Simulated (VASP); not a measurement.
# Cr (Fm-3m) in VASP: further runs

Runs on Cr. Level: PBE. Tasks: single point.

Program: VASP 6.6.1. These are calculated values, not measurements. Logs are shortened: lines on timing, memory, paths and dates and some standing lists are left out, and cuts for length are marked.

## 1. The cell of the first run

It takes space group Fm-3m (No. 225, cubic). Conventional cell: a = 3.624 Å, b = 3.624 Å, c = 3.624 Å, α = 90.00°, β = 90.00°, γ = 90.00°. Within 3.4 Å of Cr (site symmetry m-3m) lie 12 Cr at 2.56 Å.

## 2. Single point, PBE

The input, INCAR:

```
SYSTEM = Cr
ALGO = Normal
EDIFF = 1E-6
ENCUT = 500
GGA = PE
GGA_COMPAT = .False.
ISIF = 2
ISMEAR = -1
LASPH = .True.
LCHARG = .False.
LREAL = .False.
LWAVE = .False.
NBANDS = 12
NELM = 120
PREC = Accurate
SIGMA = 0.1
```

The input, KPOINTS:

```
k-points
0
Gamma
  8 8 8
  0 0 0
```

The input, POSCAR:

```
Cr
1.0
    0.0000000000      1.8122410380      1.8122410380
    1.8122410380      0.0000000000      1.8122410380
    1.8122410380      1.8122410380      0.0000000000
Cr
1
Direct
    0.0000000000      0.0000000000      0.0000000000
```

Potentials or basis: VASP PAW PBE potentials, release 64 (Cr_pv).

On the command line:

```console
cat potpaw_PBE.64/Cr_pv/POTCAR > POTCAR
mpirun -np 1 vasp_std > vasp.out
```

OUTCAR:

```text
SYSTEM = Cr
   EDIFF = 1E-6
   ENCUT = 500
   GGA = PE
   ISIF = 2
   ISMEAR = -1
   LASPH = .True.
   LREAL = .False.
   NELM = 120
   PREC = Accurate

 ion  position               nearest neighbor table
   1  0.000  0.000  0.000-

  LATTYP: Found a face centered cubic cell.
 ALAT       =     3.6244820760

  Lattice vectors:

 A1 = (   0.0000000000,   1.8122410380,   1.8122410380)
 A2 = (   1.8122410380,   0.0000000000,   1.8122410380)
 A3 = (   1.8122410380,   1.8122410380,   0.0000000000)

Analysis of symmetry for initial positions (statically):
=====================================================================
 Subroutine PRICEL returns:
 Original cell was already a primitive cell.

 Routine SETGRP: Setting up the symmetry group for a
 face centered cubic supercell.

 Subroutine GETGRP returns: Found 48 space group operations
[... 9 lines left out ...]

 Routine SETGRP: Setting up the symmetry group for a
 face centered cubic supercell.

 Subroutine GETGRP returns: Found 48 space group operations
[... 11 lines left out ...]
                                     Primitive cell

  volume of cell :      11.9036

  direct lattice vectors                    reciprocal lattice vectors
     0.000000000  1.812241038  1.812241038    -0.275901489  0.275901489  0.275901489
     1.812241038  0.000000000  1.812241038     0.275901489 -0.275901489  0.275901489
     1.812241038  1.812241038  0.000000000     0.275901489  0.275901489 -0.275901489

  length of vectors
     2.562895854  2.562895854  2.562895854     0.477875396  0.477875396  0.477875396

  position of ions in fractional coordinates (direct lattice)
     0.000000000  0.000000000  0.000000000

  ion indices of the primitive-cell ions
   primitive index   ion index
                 1           1

----------------------------------------------------------------------------------------

 KPOINTS: k-points

Automatic generation of k-mesh.
 Grid dimensions read from file:
 generate k-points for:    8    8    8

 Generating k-lattice:

  Cartesian coordinates                     Fractional coordinates (reciprocal lattice)
    -0.034487686  0.034487686  0.034487686     0.125000000  0.000000000  0.000000000
     0.034487686 -0.034487686  0.034487686     0.000000000  0.125000000  0.000000000
     0.034487686  0.034487686 -0.034487686     0.000000000  0.000000000  0.125000000

  Length of vectors
     0.059734425  0.059734425  0.059734425

  Shift w.r.t. Gamma in fractional coordinates (k-lattice)
     0.000000000  0.000000000  0.000000000

 Subroutine IBZKPT returns following result:
 ===========================================

 Found     29 irreducible k-points:

 Following reciprocal coordinates:
            Coordinates               Weight
  0.000000  0.000000  0.000000      1.000000
  0.125000  0.000000  0.000000      8.000000
  0.250000  0.000000  0.000000      8.000000
  0.375000  0.000000  0.000000      8.000000
  0.500000  0.000000  0.000000      4.000000
  0.125000  0.125000  0.000000      6.000000
[... 16 lines left out ...]
  0.500000  0.250000  0.125000     48.000000
 -0.375000  0.250000  0.125000     24.000000
 [... further k-points ...]
   k-points           NKPTS =     29   k-points in BZ     NKDIM =     29   number of bands    NBANDS=     12
   number of dos      NEDOS =    301   number of ions     NIONS =      1
   total plane-waves  NPLWV =   8000
   dimension x,y,z NGX =    20 NGY =   20 NGZ =   20
   dimension x,y,z NGXF=    40 NGYF=   40 NGZF=   40
   ions per type =               1
   NGX,Y,Z   is equivalent  to a cutoff of  12.97, 12.97, 12.97 a.u.
   NGXF,Y,Z  is equivalent  to a cutoff of  25.95, 25.95, 25.95 a.u.
 SYSTEM =  Cr
   PREC   = accura    normal or accurate (medium, high low for compatibility)
   ISTART =      0    job   : 0-new  1-cont  2-samecut
   ICHARG =      2    charge: 1-file 2-atom 10-const
   ISPIN  =      1    spin polarized calculation?
   LNONCOLLINEAR =      F non collinear calculations
   LSORBIT =      F    spin-orbit coupling
   LASPH  =      T    aspherical Exc in radial PAW
   ENCUT  =  500.0 eV  36.75 Ry    6.06 a.u.   4.67  4.67  4.67*2*pi/ulx,y,z
   NELM   =    120;   NELMIN=  2; NELMDL= -5     # of ELM steps
   EDIFF  = 0.1E-05   stopping-criterion for ELM
   LREAL  =      F    real-space projection
   EDIFFG = 0.1E-04   stopping-criterion for IOM
   NSW    =      0    number of steps for IOM
   IBRION =     -1    ionic relax: 0-MD 1-quasi-New 2-CG
   NFREE  =      0    steps in history (QN), initial steepest desc. (CG)
   ISIF   =      2    stress and relaxation
   ISYM   =      2    0-nonsym 1-usesym 2-fastsym
   POTIM  = 0.5000    time-step for ionic-motion
   TEBEG  =    0.0;   TEEND  =   0.0 temperature during run
   PSTRESS=    0.0 pullay stress
   NELECT =      12.0000    total number of electrons
   NUPDOWN=      -1.0000    fix difference up-down
   EMIN   =  10.00;   EMAX   =-10.00  energy-range for DOS
   EFERMI =   0.00;   METHOD = LEGACY
   ISMEAR =    -1;   SIGMA  =   0.10  broadening in eV -4-tet -1-fermi 0-gaus
   EFERMI_NEDOS =   21; number of points for ismear=-14 and -15
   IALGO  =     38    algorithm
   IMIX   =      4    mixing-type and parameters
     AMIX     =   0.40;   BMIX     =  1.00
     AMIX_MAG =   1.60;   BMIX_MAG =  1.00
  volume/ion in A,a.u.               =      11.90        80.33
  Fermi-wavevector in a.u.,A,eV,Ry     =   1.641507  3.101998 36.661494  2.694544
  Thomas-Fermi vector in A             =   2.731965
   LORBIT       =      0    0 simple, 1 ext, 2 COOP (PROOUT), +10 PAW based schemes
   GGA     = PE    functional components
   LHFCALC =     F    Hartree Fock is set to
   AEXX    =    0.0000 exact exchange contribution
   IVDW    =     0    specifies the selected vdW correction
   LEPSILON=     F    determine dielectric tensor
   LRPA    =     F    only Hartree local field effects (RPA)
 non-spin polarized calculation
  energy-cutoff  :      500.00
  volume of cell :       11.90
 maximum number of plane-waves:       314
   NGX =  9   NGY =  9   NGZ =  9

 number of electron      12.0000010 magnetization

 Free energy of the ion-electron system (eV)
  ---------------------------------------------------
  ext. energy  EPLUGINS =         0.00000000
  ---------------------------------------------------
  free energy    TOTEN  =        -9.15346827 eV

  energy without entropy =       -9.09055013  energy(sigma->0) =       -9.12200920

 E-fermi :  10.2492     XC(G=0): -13.4903

 val. band max:       10.2103381553   @ k =   0.2500   0.1250   0.0000
 cond. band min:      10.3428833005   @ k =   0.3750   0.1250   0.0000
 fundamental gap:      0.1325451453
 Fermi energy:        10.2492311495

 k-point     1 :       0.0000    0.0000    0.0000
  band No.  band energies     occupation
      1     -32.1085      2.00000
      2     -32.1085      2.00000
      3     -32.1085      2.00000
      4       2.8087      2.00000
      5       9.8501      1.96372
      6       9.8501      1.96372
      7       9.8501      1.96372
      8      11.5975      0.00000
      9      11.5975      0.00000
     10      17.7622      0.00000
     11      30.0954      0.00000
     12      35.6932      0.00000

 k-point     2 :       0.1250    0.0000    0.0000
  band No.  band energies     occupation
      1     -32.2348      2.00000
      2     -32.1245      2.00000
      3     -32.1245      2.00000
      4       3.4259      2.00000
      5       9.5792      1.99754
      6      10.0320      1.79540
      7      10.0320      1.79540
      8      11.5112      0.00001
      9      11.5112      0.00001
     10      17.7619      0.00000
     11      29.9875      0.00000
     12      32.2797      0.00000

 k-point     3 :       0.2500    0.0000    0.0000
  band No.  band energies     occupation
      1     -32.5332      2.00000
      2     -32.1626      2.00000
      3     -32.1626      2.00000
      4       4.9754      2.00000
      5       9.2028      1.99994
      6      10.1409      1.49437
      7      10.1409      1.49437
      8      11.7140      0.00000
      9      11.7140      0.00000
     10      17.7613      0.00000
     11      26.2194      0.00000
     12      30.8396      0.00000

 k-point     4 :       0.3750    0.0000    0.0000
  band No.  band energies     occupation
      1     -32.8235      2.00000
      2     -32.2005      2.00000
      3     -32.2005      2.00000
      4       6.2003      2.00000
      5       9.8766      1.95296
      6       9.8766      1.95296
      7       9.9455      1.90844
      8      12.4173      0.00000
      9      12.4173      0.00000
     10      17.7589      0.00000
     11      21.8447      0.00000
     12      29.6232      0.00000

 k-point     5 :       0.5000    0.0000    0.0000
  band No.  band energies     occupation
      1     -32.9415      2.00000
      2     -32.2161      2.00000
      3     -32.2161      2.00000
      4       6.3964      2.00000
      5       9.7308      1.98885
      6       9.7308      1.98885
      7      11.1255      0.00031
      8      12.7888      0.00000
      9      12.7888      0.00000
     10      17.7525      0.00000
     11      19.6250      0.00000
     12      29.0545      0.00000

 k-point     6 :       0.1250    0.1250    0.0000
  band No.  band energies     occupation
      1     -32.2316      2.00000
      2     -32.1520      2.00000
      3     -32.1520      2.00000
      4       3.6259      2.00000
      5       9.3595      1.99973
      6      10.1975      1.25294
      7      10.1975      1.25294
      8      11.1363      0.00028
      9      11.7582      0.00000
     10      17.7619      0.00000
     11      30.4227      0.00000
     12      32.8801      0.00000

 k-point     7 :       0.2500    0.1250    0.0000
  band No.  band energies     occupation
      1     -32.4517      2.00000
      2     -32.1983      2.00000
      3     -32.1860      2.00000
      4       4.8722      2.00000
      5       8.8889      2.00000
      6      10.2103      1.19205
      7      10.4822      0.17740
      8      11.2357      0.00010
      9      11.9947      0.00000
     10      17.7616      0.00000
     11      28.1046      0.00000
     12      30.8213      0.00000

 k-point     8 :       0.3750    0.1250    0.0000
  band No.  band energies     occupation
      1     -32.7273      2.00000
      2     -32.2395      2.00000
      3     -32.2361      2.00000
      4       6.3432      2.00000
      5       8.8936      2.00000
      6       9.7121      1.99074
      7      10.3429      0.56321
      8      12.4921      0.00000
      9      12.5574      0.00000
     10      17.7603      0.00000
     11      23.4194      0.00000
     12      29.6663      0.00000
[... 166 lines left out ...]
 k-point    20 :      -0.3750    0.3750    0.0000
  band No.  band energies     occupation
      1     -32.7502      2.00000
      2     -32.5849      2.00000
      3     -32.3402      2.00000
      4       7.1661      2.00000
      5       7.7562      2.00000
      6      10.1415      1.49188
      7      11.7667      0.00000
      8      12.6557      0.00000
      9      17.7553      0.00000
     10      18.3966      0.00000
     11      19.7146      0.00000
     12      22.9122      0.00000

 k-point    21 :       0.5000    0.5000    0.0000
  band No.  band energies     occupation
      1     -32.8853      2.00000
      2     -32.4022      2.00000
      3     -32.4022      2.00000
      4       6.1974      2.00000
      5       7.0267      2.00000
      6      12.7606      0.00000
      7      13.0999      0.00000
      8      13.0999      0.00000
      9      13.9974      0.00000
     10      17.7572      0.00000
     11      22.6161      0.00000
     12      25.4591      0.00000

 k-point    22 :       0.3750    0.2500    0.1250
  band No.  band energies     occupation
      1     -32.6039      2.00000
      2     -32.3142      2.00000
      3     -32.2129      2.00000
      4       6.1497      2.00000
      5       8.4684      2.00000
      6       9.7082      1.99110
      7      11.1919      0.00016
      8      11.2131      0.00013
      9      12.8573      0.00000
     10      17.7611      0.00000
     11      27.0413      0.00000
     12      27.1693      0.00000

 k-point    23 :       0.5000    0.2500    0.1250
  band No.  band energies     occupation
      1     -32.7584      2.00000
      2     -32.4050      2.00000
      3     -32.2594      2.00000
      4       7.2746      2.00000
      5       8.5109      2.00000
      6       9.1982      1.99995
      7      10.8839      0.00350
      8      12.2210      0.00000
      9      14.4667      0.00000
     10      17.7598      0.00000
     11      22.4774      0.00000
     12      26.7464      0.00000

 k-point    24 :      -0.3750    0.2500    0.1250
  band No.  band energies     occupation
      1     -32.8244      2.00000
      2     -32.4337      2.00000
      3     -32.2847      2.00000
      4       7.5189      2.00000
      5       8.3904      2.00000
      6       9.5334      1.99845
      7      10.6803      0.02648
      8      12.6491      0.00000
      9      16.1340      0.00000
     10      17.7526      0.00000
     11      19.5951      0.00000
     12      26.9113      0.00000

 [... further k-points ...]
[... 5 lines left out ...]
  --------------------------------------------------------------------------------------
  -------------------------------------------------------------------------------------
  Total        0.0107025      0.0107025      0.0107025     -0.0000000     -0.0000000      0.0000000
  in kB        1.4405103      1.4405103      1.4405103     -0.0000000     -0.0000000      0.0000000
  external PRESSURE =       1.4405103 kB  Pullay stress =       0.0000000 kB

 VOLUME and BASIS-vectors are now :
 -----------------------------------------------------------------------------
  energy-cutoff  :      500.00
  volume of cell :       11.90
      direct lattice vectors                 reciprocal lattice vectors
     0.000000000  1.812241038  1.812241038    -0.275901489  0.275901489  0.275901489
     1.812241038  0.000000000  1.812241038     0.275901489 -0.275901489  0.275901489
     1.812241038  1.812241038  0.000000000     0.275901489  0.275901489 -0.275901489

 POSITION                                       TOTAL-FORCE (eV/Angst)
 -----------------------------------------------------------------------------------
      0.00000      0.00000      0.00000         0.000000      0.000000      0.000000
 -----------------------------------------------------------------------------------
    total drift:                                0.000000      0.000000      0.000000

  FREE ENERGIE OF THE ION-ELECTRON SYSTEM (eV)
  ---------------------------------------------------
  free  energy   TOTEN  =        -9.1534682684 eV

  energy  without entropy=       -9.0905501259  energy(sigma->0) =       -9.12200920
```

Run time: 3.8 s. Hardware: 1 thread of Intel Xeon Platinum 8375C at 2.90GHz (Ice Lake), shared host; peak memory 0.12 GiB.

What came out:

| Property | Result |
| --- | --- |
| Free energy | -9.1535 eV |
| Pressure | 0.1 GPa |
| Band gap on the k mesh | zero (band 6 reaches 12.76 eV, above the bottom of band 7 at 9.85 eV) |

Levels at points of the mesh, in eV from the Fermi level:
| k point | band 2 | band 3 | band 4 | band 5 | band 6 | band 7 | band 8 | band 9 | band 10 | band 11 |
| --- | --- | --- | --- | --- | --- | --- | --- | --- | --- | --- |
| (0.00, 0.00, 0.00) | -42.36 | -42.36 | -7.44 | -0.40 | -0.40 | -0.40 | 1.35 | 1.35 | 7.51 | 19.85 |
| (0.50, 0.00, 0.00) | -42.47 | -42.47 | -3.85 | -0.52 | -0.52 | 0.88 | 2.54 | 2.54 | 7.50 | 9.38 |
| (0.50, 0.50, 0.00) | -42.65 | -42.65 | -4.05 | -3.22 | 2.51 | 2.85 | 2.85 | 3.75 | 7.51 | 12.37 |

Caveat: the k points lie up to 0.38 Å⁻¹ apart; the run has no spin polarisation. Spin polarisation is off, so any magnetic state and its effect on volume and gap are missing.

[end of part 1 of 2]
